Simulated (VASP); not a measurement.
**CaAlBrCl3: single point with PBE**

CaAlBrCl3:

```xyz
6
Lattice="3.9972 0.0000 0.0000 0.0000 3.9972 0.0000 0.0000 0.0000 11.8555" Properties=species:S:1:pos:R:3 pbc="T T T"
Ca    1.9986    1.9986    0.0000
Al    1.9986    1.9986    5.9277
Br    0.0000    0.0000    0.0000
Cl    0.0000    0.0000    5.9277
Cl    0.0000    0.0000    2.8905
Cl    0.0000    0.0000    8.9650
```

The cell was generated, and may not be a known phase.

| Quantity | Value |
| --- | --- |
| Program | VASP 6.6.1 |
| Task | single point |
| Functional | PBE |
| Potentials or basis | VASP PAW PBE potentials, release 64 (Ca_sv, Al, Br, Cl) |
| Cutoff | 500 eV |
| k mesh | 4 × 4 × 2 |
| Occupations | gaussian, width 0.2 eV |
| Spin | no spin polarisation |
| Dipole correction | no |
| Further INCAR settings | ALGO = Normal; EDIFF = 1e-06; NBANDS = 30 |

* Pressure: 0.3 GPa
* Largest force: 0.020 eV/Å
* Band gap on the k mesh: zero (an odd number of electrons rules out a gap without spin polarisation)

Forces on the atoms (eV/Å):
```
Ca   0.000  0.000  0.000
Al   0.000  0.000  0.000
Br   0.000  0.000  0.000
Cl   0.000  0.000  0.000
Cl   0.000  0.000  0.020
Cl   0.000  0.000 -0.020
```

Stress tensor (GPa, compression positive):
```
0.15 0.00 0.00
0.00 0.15 0.00
0.00 0.00 0.67
```

Levels at points of the mesh, in eV from the Fermi level:
| k point | band 18 | band 19 | band 20 | band 21 | band 22 | band 23 |
| --- | --- | --- | --- | --- | --- | --- |
| (0.00, 0.00, 0.00) | -1.02 | -0.89 | -0.89 | -0.08 | 0.08 | 1.55 |
| (0.50, 0.00, 0.00) | -0.89 | -0.80 | 0.11 | 0.95 | 2.44 | 2.58 |
| (0.50, 0.50, 0.00) | -1.62 | -1.62 | -1.59 | 0.21 | 1.65 | 1.65 |
| (0.00, 0.00, 0.50) | -0.99 | -0.92 | -0.92 | -0.52 | -0.08 | 1.55 |
| (0.50, 0.00, 0.50) | -0.85 | -0.83 | -0.53 | 0.95 | 2.46 | 2.51 |
| (0.50, 0.50, 0.50) | -1.68 | -1.68 | -0.74 | -0.38 | 1.66 | 1.66 |

Run time: 90 s on 1 thread of Intel Xeon 8481C (shared host), peak memory 0.3 GiB.

Caveat: the k points lie up to 0.39 Å⁻¹ apart, too coarse for converged energies and pressures of a metal; an odd number of electrons without spin polarisation forces a metal; a magnetic or distorted state may lie lower.
